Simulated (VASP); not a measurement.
# Sn (P6_3/mmc) in VASP: a series of runs

The runs below take Sn through single point, with PBEsol.

All numbers are computed with VASP 6.6.1; they aren't measurements. Logs are shortened: lines on timing, memory, paths and dates and some standing lists are left out, and cuts for length are marked.

**1. The cell of the first run**

It takes space group P6_3/mmc (No. 194, hexagonal). The conventional cell has a = 4.411 Å, b = 4.411 Å, c = 7.279 Å, α = 90.00°, β = 90.00°, γ = 120.00°. Within 3.6 Å of Sn (site symmetry 3m) lie 4 Sn at 2.71 to 2.72 Å.

This isn't the form of Sn at room conditions, which is tetragonal (white tin).

**2. Single point, PBEsol**

Input file INCAR:

```
SYSTEM = Sn
PREC = Accurate
ENCUT = 500
EDIFF = 1E-6
ISMEAR = 0
SIGMA = 0.1
LREAL = .False.
LASPH = .True.
NELM = 120
ALGO = Normal
ISIF = 2
LWAVE = .False.
LCHARG = .True.
GGA = PS
LELF = .True.
LVHAR = .True.
NBANDS = 36
GGA_COMPAT = .False.
```

Input file KPOINTS:

```
Automatic mesh
0
Gamma
  6 6 4
  0 0 0
```

Input file POSCAR:

```
Sn
1.0
    4.4107387298      0.0000000000      0.0000000000
   -2.2053693649      3.8198117895      0.0000000000
    0.0000000000      0.0000000000      7.2792287023
Sn
4
Direct
    0.6666666667      0.3333333333      0.0629118566
    0.3333333333      0.6666666667      0.5629118566
    0.6666666667      0.3333333333      0.4370881434
    0.3333333333      0.6666666667      0.9370881434
```

Potentials or basis: VASP PAW PBE potentials, release 64 (Sn_d).

Run with:

```
> cat potpaw_PBE.64/Sn_d/POTCAR > POTCAR
> mpirun -np 1 vasp_std > vasp.out
```

OUTCAR:

```text
SYSTEM = Sn
   PREC = Accurate
   ENCUT = 500
   EDIFF = 1E-6
   ISMEAR = 0
   LREAL = .False.
   LASPH = .True.
   NELM = 120
   ISIF = 2
   GGA = PS

 ion  position               nearest neighbor table
   1  0.667  0.333  0.063-   4 2.71   4 2.71   4 2.71   3 2.72
   2  0.333  0.667  0.563-   3 2.71   3 2.71   3 2.71   4 2.72
   3  0.667  0.333  0.437-   2 2.71   2 2.71   2 2.71   1 2.72
   4  0.333  0.667  0.937-   1 2.71   1 2.71   1 2.71   2 2.72

  LATTYP: Found a hexagonal cell.
 ALAT       =     4.4107387298
 C/A-ratio  =     1.6503423005

  Lattice vectors:

 A1 = (   4.4107387298,   0.0000000000,   0.0000000000)
 A2 = (  -2.2053693649,   3.8198117895,   0.0000000000)
 A3 = (   0.0000000000,   0.0000000000,   7.2792287023)

Analysis of symmetry for initial positions (statically):
=====================================================================
 Subroutine PRICEL returns:
 Original cell was already a primitive cell.

 Routine SETGRP: Setting up the symmetry group for a
 hexagonal supercell.

 Subroutine GETGRP returns: Found 24 space group operations
 (whereof 12 operations were pure point group operations)
 out of a pool of 24 trial point group operations.

The static configuration has the point symmetry D_3d.
 The point group associated with its full space group is D_6h.

Analysis of symmetry for dynamics (positions and initial velocities):
=====================================================================
 Subroutine PRICEL returns:
 Original cell was already a primitive cell.

 Routine SETGRP: Setting up the symmetry group for a
 hexagonal supercell.

 Subroutine GETGRP returns: Found 24 space group operations
 (whereof 12 operations were pure point group operations)
 out of a pool of 24 trial point group operations.

The dynamic configuration has the point symmetry D_3d.
 The point group associated with its full space group is D_6h.

 Subroutine INISYM returns: Found 24 space group operations
 (whereof 12 operations are pure point group operations),
 and found     1 'primitive' translations

----------------------------------------------------------------------------------------

                                     Primitive cell

  volume of cell :     122.6418

  direct lattice vectors                    reciprocal lattice vectors
     4.410738730  0.000000000  0.000000000     0.226719391  0.130896502  0.000000000
    -2.205369365  3.819811790  0.000000000     0.000000000  0.261793003  0.000000000
     0.000000000  0.000000000  7.279228702     0.000000000  0.000000000  0.137377192

  length of vectors
     4.410738730  4.410738730  7.279228702     0.261793003  0.261793003  0.137377192

  position of ions in fractional coordinates (direct lattice)
     0.666666667  0.333333333  0.062911857
     0.333333333  0.666666667  0.562911857
     0.666666667  0.333333333  0.437088143
     0.333333333  0.666666667  0.937088143

  ion indices of the primitive-cell ions
   primitive index   ion index
                 1           1
                 2           2
                 3           3
                 4           4

----------------------------------------------------------------------------------------

 KPOINTS: Automatic mesh

Automatic generation of k-mesh.
 Grid dimensions read from file:
 generate k-points for:    6    6    4

 Generating k-lattice:

  Cartesian coordinates                     Fractional coordinates (reciprocal lattice)
     0.037786565  0.021816084  0.000000000     0.166666667  0.000000000  0.000000000
     0.000000000  0.043632167  0.000000000     0.000000000  0.166666667  0.000000000
     0.000000000  0.000000000  0.034344298     0.000000000  0.000000000  0.250000000

  Length of vectors
     0.043632167  0.043632167  0.034344298

  Shift w.r.t. Gamma in fractional coordinates (k-lattice)
     0.000000000  0.000000000  0.000000000

 Subroutine IBZKPT returns following result:
 ===========================================

 Found     21 irreducible k-points:

 Following reciprocal coordinates:
            Coordinates               Weight
  0.000000  0.000000  0.000000      1.000000
  0.166667  0.000000  0.000000      6.000000
  0.333333  0.000000  0.000000      6.000000
  0.500000  0.000000  0.000000      3.000000
  0.166667  0.166667  0.000000      6.000000
  0.333333  0.166667  0.000000     12.000000
[... 13 lines left out ...]
  0.333333  0.166667  0.500000     12.000000
  0.333333  0.333333  0.500000      2.000000
   k-points           NKPTS =     21   k-points in BZ     NKDIM =     21   number of bands    NBANDS=     36
   number of dos      NEDOS =    301   number of ions     NIONS =      4
   total plane-waves  NPLWV =  55296
   dimension x,y,z NGX =    32 NGY =   32 NGZ =   54
   dimension x,y,z NGXF=    64 NGYF=   64 NGZF=  108
   ions per type =               4
   NGX,Y,Z   is equivalent  to a cutoff of  12.06, 12.06, 12.33 a.u.
   NGXF,Y,Z  is equivalent  to a cutoff of  24.12, 24.12, 24.67 a.u.
 SYSTEM =  Sn
   PREC   = accura    normal or accurate (medium, high low for compatibility)
   ISTART =      0    job   : 0-new  1-cont  2-samecut
   ICHARG =      2    charge: 1-file 2-atom 10-const
   ISPIN  =      1    spin polarized calculation?
   LNONCOLLINEAR =      F non collinear calculations
   LSORBIT =      F    spin-orbit coupling
   LASPH  =      T    aspherical Exc in radial PAW
   ENCUT  =  500.0 eV  36.75 Ry    6.06 a.u.   8.04  8.04 13.27*2*pi/ulx,y,z
   NELM   =    120;   NELMIN=  2; NELMDL= -5     # of ELM steps
   EDIFF  = 0.1E-05   stopping-criterion for ELM
   LREAL  =      F    real-space projection
   EDIFFG = 0.1E-04   stopping-criterion for IOM
   NSW    =      0    number of steps for IOM
   IBRION =     -1    ionic relax: 0-MD 1-quasi-New 2-CG
   NFREE  =      0    steps in history (QN), initial steepest desc. (CG)
   ISIF   =      2    stress and relaxation
   ISYM   =      2    0-nonsym 1-usesym 2-fastsym
   POTIM  = 0.5000    time-step for ionic-motion
   TEBEG  =    0.0;   TEEND  =   0.0 temperature during run
   PSTRESS=    0.0 pullay stress
   NELECT =      56.0000    total number of electrons
   NUPDOWN=      -1.0000    fix difference up-down
   EMIN   =  10.00;   EMAX   =-10.00  energy-range for DOS
   EFERMI =   0.00;   METHOD = LEGACY
   ISMEAR =     0;   SIGMA  =   0.10  broadening in eV -4-tet -1-fermi 0-gaus
   EFERMI_NEDOS =   21; number of points for ismear=-14 and -15
   IALGO  =     38    algorithm
   IMIX   =      4    mixing-type and parameters
     AMIX     =   0.40;   BMIX     =  1.00
     AMIX_MAG =   1.60;   BMIX_MAG =  1.00
  volume/ion in A,a.u.               =      30.66       206.91
  Fermi-wavevector in a.u.,A,eV,Ry     =   1.260641  2.382265 21.622579  1.589215
  Thomas-Fermi vector in A             =   2.394140
   LORBIT       =      0    0 simple, 1 ext, 2 COOP (PROOUT), +10 PAW based schemes
   GGA     = PS    functional components
   LHFCALC =     F    Hartree Fock is set to
   AEXX    =    0.0000 exact exchange contribution
   IVDW    =     0    specifies the selected vdW correction
   LEPSILON=     F    determine dielectric tensor
   LRPA    =     F    only Hartree local field effects (RPA)
 non-spin polarized calculation
 Gauss-broadening in eV      SIGMA  =   0.10
  energy-cutoff  :      500.00
  volume of cell :      122.64
 maximum number of plane-waves:      3130
   NGX = 17   NGY = 17   NGZ = 27

 number of electron      55.9999986 magnetization

 Free energy of the ion-electron system (eV)
  ---------------------------------------------------
  ext. energy  EPLUGINS =         0.00000000
  ---------------------------------------------------
  free energy    TOTEN  =       -16.49500707 eV

  energy without entropy =      -16.49365286  energy(sigma->0) =      -16.49432997

 E-fermi :   6.8335     XC(G=0):  -9.5424

 val. band max:        6.6914482654   @ k =   0.0000   0.0000   0.0000
 cond. band min:       6.8601777922   @ k =   0.0000   0.0000   0.2500
 fundamental gap:      0.1687295268
 Fermi energy:         6.8334583000

 k-point     1 :       0.0000    0.0000    0.0000
  band No.  band energies     occupation
      1     -15.2202      2.00000
      2     -15.2202      2.00000
      3     -15.1459      2.00000
      4     -15.1459      2.00000
      5     -15.1435      2.00000
      6     -15.1187      2.00000
[... 28 lines left out ...]
     35      10.7197      0.00000
     36      11.4590      0.00000

 k-point     2 :       0.1667    0.0000    0.0000
  band No.  band energies     occupation
      1     -15.2447      2.00000
      2     -15.2292      2.00000
      3     -15.1690      2.00000
      4     -15.1620      2.00000
      5     -15.1439      2.00000
      6     -15.0881      2.00000
[... 28 lines left out ...]
     35      11.5520      0.00000
     36      11.7370      0.00000

 k-point     3 :       0.3333    0.0000    0.0000
  band No.  band energies     occupation
      1     -15.2573      2.00000
      2     -15.2382      2.00000
      3     -15.2046      2.00000
      4     -15.1820      2.00000
      5     -15.1227      2.00000
      6     -15.0636      2.00000
[... 28 lines left out ...]
     35      12.6610      0.00000
     36      12.7970      0.00000
[... 625 lines left out ...]
 k-point    20 :       0.3333    0.1667    0.5000
  band No.  band energies     occupation
      1     -15.2365      2.00000
      2     -15.2365      2.00000
      3     -15.2053      2.00000
      4     -15.2053      2.00000
      5     -15.0864      2.00000
      6     -15.0864      2.00000
[... 28 lines left out ...]
     35      12.6654      0.00000
     36      12.6654      0.00000

 k-point    21 :       0.3333    0.3333    0.5000
  band No.  band energies     occupation
      1     -15.2520      2.00000
      2     -15.2520      2.00000
      3     -15.2054      2.00000
      4     -15.2054      2.00000
      5     -15.0738      2.00000
      6     -15.0738      2.00000
[... 28 lines left out ...]
     35      12.5128      0.00000
     36      12.5128      0.00000

------------------------ aborting loop because EDIFF is reached ----------------------------------------

  FORCE on cell =-STRESS in cart. coord.  units (eV):
  Direction    XX          YY          ZZ          XY          YZ          ZX
  --------------------------------------------------------------------------------------
  -------------------------------------------------------------------------------------
  Total        5.8417620      5.8417620      5.1909077      0.0000000     -0.0000000      0.0000000
  in kB       76.3160313     76.3160313     67.8133546      0.0000000     -0.0000000      0.0000000
  external PRESSURE =      73.4818058 kB  Pullay stress =       0.0000000 kB

 VOLUME and BASIS-vectors are now :
 -----------------------------------------------------------------------------
  energy-cutoff  :      500.00
  volume of cell :      122.64
      direct lattice vectors                 reciprocal lattice vectors
     4.410738730  0.000000000  0.000000000     0.226719391  0.130896502  0.000000000
    -2.205369365  3.819811790  0.000000000     0.000000000  0.261793003  0.000000000
     0.000000000  0.000000000  7.279228702     0.000000000  0.000000000  0.137377192

 POSITION                                       TOTAL-FORCE (eV/Angst)
 -----------------------------------------------------------------------------------
      2.20537      1.27327      0.45795        -0.000000      0.000000      0.059558
     -0.00000      2.54654      4.09756        -0.000000      0.000000      0.059558
      2.20537      1.27327      3.18166         0.000000     -0.000000     -0.059558
     -0.00000      2.54654      6.82128         0.000000      0.000000     -0.059558
 -----------------------------------------------------------------------------------
    total drift:                               -0.000000      0.000000      0.000000

  FREE ENERGIE OF THE ION-ELECTRON SYSTEM (eV)
  ---------------------------------------------------
  free  energy   TOTEN  =       -16.4950070750 eV

  energy  without entropy=      -16.4936528585  energy(sigma->0) =      -16.49432997
```

Run time: 2.8 min. Hardware: 1 thread of Intel Xeon 8259CL, shared host; peak memory 0.25 GiB.

What came out:

| Item | Value |
| --- | --- |
| Free energy | -16.4950 eV |
| Pressure | 7.3 GPa |
| Largest force | 0.060 eV/Å |
| Band gap on the k mesh | zero (bands 28 and 29 overlap by 0.03 eV) |

Forces in eV/Å, atoms in the order of the input:
```
Sn   0.000  0.000  0.060
Sn   0.000  0.000  0.060
Sn   0.000  0.000 -0.060
Sn   0.000  0.000 -0.060
```

Stress tensor (GPa, compression positive):
```
7.63 0.00 0.00
0.00 7.63 0.00
0.00 0.00 6.78
```

Caveat: the cell stands under pressure; the PAW data sets were made with another functional, which shifts forces and pressure a little; spin-orbit coupling is left out, which moves the levels of the heavy elements.

**3. Single point, PBEsol**

This run uses another cell than the first one, of 34.89 Å³/atom.

Input file INCAR:

```
PREC = Accurate ; ENCUT = 500
EDIFF = 1E-6 ; ISMEAR = 0
SIGMA = 0.1 ; LREAL = False
LASPH = True ; NELM = 120
ALGO = Normal ; ISIF = 2
LWAVE = False ; LCHARG = True
GGA = PS ; LELF = True
LVHAR = True ; NBANDS = 36
GGA_COMPAT = False
```

Input file KPOINTS:

```
Automatic mesh
0
Gamma
  12 12 6
```

Input file POSCAR:

```
Sn
1.0
    4.6104866469      0.0000000000      0.0000000000
   -2.3052433235      3.9927985600      0.0000000000
    0.0000000000      0.0000000000      7.5802769709
Sn
4
Direct
    0.6666666667      0.3333333333      0.0626697239
    0.3333333333      0.6666666667      0.5626697239
    0.6666666667      0.3333333333      0.4373302761
    0.3333333333      0.6666666667      0.9373302761
```

Potentials or basis: VASP PAW PBE potentials, release 64 (Sn_d).

Run with:

```
> cat potpaw_PBE.64/Sn_d/POTCAR > POTCAR
> mpirun -np 1 vasp_std > vasp.out
```

OUTCAR:

```text
PREC = Accurate
   ENCUT = 500
   EDIFF = 1E-6
   ISMEAR = 0
   LREAL = False
   LASPH = True
   NELM = 120
   ISIF = 2
   GGA = PS

 ion  position               nearest neighbor table
   1  0.667  0.333  0.063-   4 2.83   4 2.83   4 2.83   3 2.84
   2  0.333  0.667  0.563-   3 2.83   3 2.83   3 2.83   4 2.84
   3  0.667  0.333  0.437-   2 2.83   2 2.83   2 2.83   1 2.84
   4  0.333  0.667  0.937-   1 2.83   1 2.83   1 2.83   2 2.84

  LATTYP: Found a hexagonal cell.
 ALAT       =     4.6104866469
 C/A-ratio  =     1.6441381467

  Lattice vectors:

 A1 = (   4.6104866469,   0.0000000000,   0.0000000000)
 A2 = (  -2.3052433235,   3.9927985600,   0.0000000000)
 A3 = (   0.0000000000,   0.0000000000,   7.5802769709)

Analysis of symmetry for initial positions (statically):
=====================================================================
 Subroutine PRICEL returns:
 Original cell was already a primitive cell.

 Routine SETGRP: Setting up the symmetry group for a
 hexagonal supercell.

 Subroutine GETGRP returns: Found 24 space group operations
[... 170 lines left out ...]
  energy without entropy =      -16.87128797  energy(sigma->0) =      -16.87172519

 E-fermi :   5.3538     XC(G=0):  -8.9669

 val. band max:        5.3345570749   @ k =   0.0833  -0.0000   0.0000
 cond. band min:       5.4660920464   @ k =   0.0000   0.0000   0.0000
 fundamental gap:      0.1315349715
 Fermi energy:         5.3537641478

 k-point     1 :       0.0000    0.0000    0.0000
  band No.  band energies     occupation
      1     -16.3354      2.00000
      2     -16.3354      2.00000
      3     -16.2843      2.00000
      4     -16.2835      2.00000
      5     -16.2835      2.00000
      6     -16.2616      2.00000
[... 925 lines left out ...]
     35      10.9183      0.00000
     36      11.4894      0.00000

 [... further k-points ...]

------------------------ aborting loop because EDIFF is reached ----------------------------------------

  FORCE on cell =-STRESS in cart. coord.  units (eV):
  Direction    XX          YY          ZZ          XY          YZ          ZX
  --------------------------------------------------------------------------------------
  -------------------------------------------------------------------------------------
  Total       -0.0546548     -0.0546548     -0.0557772      0.0000000     -0.0000000      0.0000000
  in kB       -0.6275233     -0.6275233     -0.6404102      0.0000000     -0.0000000      0.0000000
  external PRESSURE =      -0.6318189 kB  Pullay stress =       0.0000000 kB

 VOLUME and BASIS-vectors are now :
 -----------------------------------------------------------------------------
  energy-cutoff  :      500.00
  volume of cell :      139.54
      direct lattice vectors                 reciprocal lattice vectors
     4.610486647  0.000000000  0.000000000     0.216896843  0.125225451  0.000000000
    -2.305243324  3.992798560  0.000000000     0.000000000  0.250450902  0.000000000
     0.000000000  0.000000000  7.580276971     0.000000000  0.000000000  0.131921301

 POSITION                                       TOTAL-FORCE (eV/Angst)
 -----------------------------------------------------------------------------------
      2.30524      1.33093      0.47505         0.000000     -0.000000     -0.000608
     -0.00000      2.66187      4.26519         0.000000      0.000000     -0.000608
      2.30524      1.33093      3.31508        -0.000000     -0.000000      0.000608
     -0.00000      2.66187      7.10522         0.000000      0.000000      0.000608
 -----------------------------------------------------------------------------------
    total drift:                               -0.000000      0.000000      0.000000

  FREE ENERGIE OF THE ION-ELECTRON SYSTEM (eV)
  ---------------------------------------------------
  free  energy   TOTEN  =       -16.8721624122 eV

  energy  without entropy=      -16.8712879714  energy(sigma->0) =      -16.87172519
```

OSZICAR:

```text
N       E                     dE             d eps       ncg     rms          rms(c)
DAV:   1     0.550789762755E+03    0.55079E+03   -0.28209E+04  5532   0.220E+03
DAV:   2     0.593291225845E+02   -0.49146E+03   -0.48352E+03  5472   0.556E+02
DAV:   3    -0.135636956903E+02   -0.72893E+02   -0.72010E+02  6160   0.194E+02
DAV:   4    -0.169744275004E+02   -0.34107E+01   -0.34022E+01  6268   0.474E+01
DAV:   5    -0.170740147096E+02   -0.99587E-01   -0.99576E-01  6964   0.812E+00    0.449E+00
DAV:   6    -0.169370842507E+02    0.13693E+00   -0.94841E-02  7028   0.296E+00    0.257E+00
DAV:   7    -0.168693702310E+02    0.67714E-01   -0.12621E-01  6008   0.307E+00    0.243E-01
DAV:   8    -0.168716968698E+02   -0.23266E-02   -0.19093E-02  5932   0.145E+00    0.662E-02
DAV:   9    -0.168719563547E+02   -0.25948E-03   -0.92174E-04  8004   0.250E-01    0.428E-02
DAV:  10    -0.168721565396E+02   -0.20018E-03   -0.28051E-04  6356   0.703E-02    0.114E-02
DAV:  11    -0.168721582164E+02   -0.16768E-05   -0.78307E-06  5872   0.231E-02    0.541E-03
DAV:  12    -0.168721626093E+02   -0.43929E-05   -0.79728E-06  4664   0.120E-02    0.277E-03
DAV:  13    -0.168721624122E+02    0.19711E-06   -0.69104E-07  4092   0.104E-02
   1 F= -.16872162E+02 E0= -.16871725E+02  d E =-.874441E-03
```

Run time: 8.9 min. Hardware: 1 thread of Intel Xeon 8259CL, shared host; peak memory 0.42 GiB.

What came out:

```yaml
Free_energy: -16.8722 eV
Pressure: -0.1 GPa
Band_gap_on_the_k_mesh: zero (bands 28 and 29 overlap by 0.06 eV)
```

Caveat: the PAW data sets were made with another functional, which shifts forces and pressure a little; spin-orbit coupling is left out, which moves the levels of the heavy elements.

The gap in the log of VASP goes by the Fermi energy; the results here count the filled bands.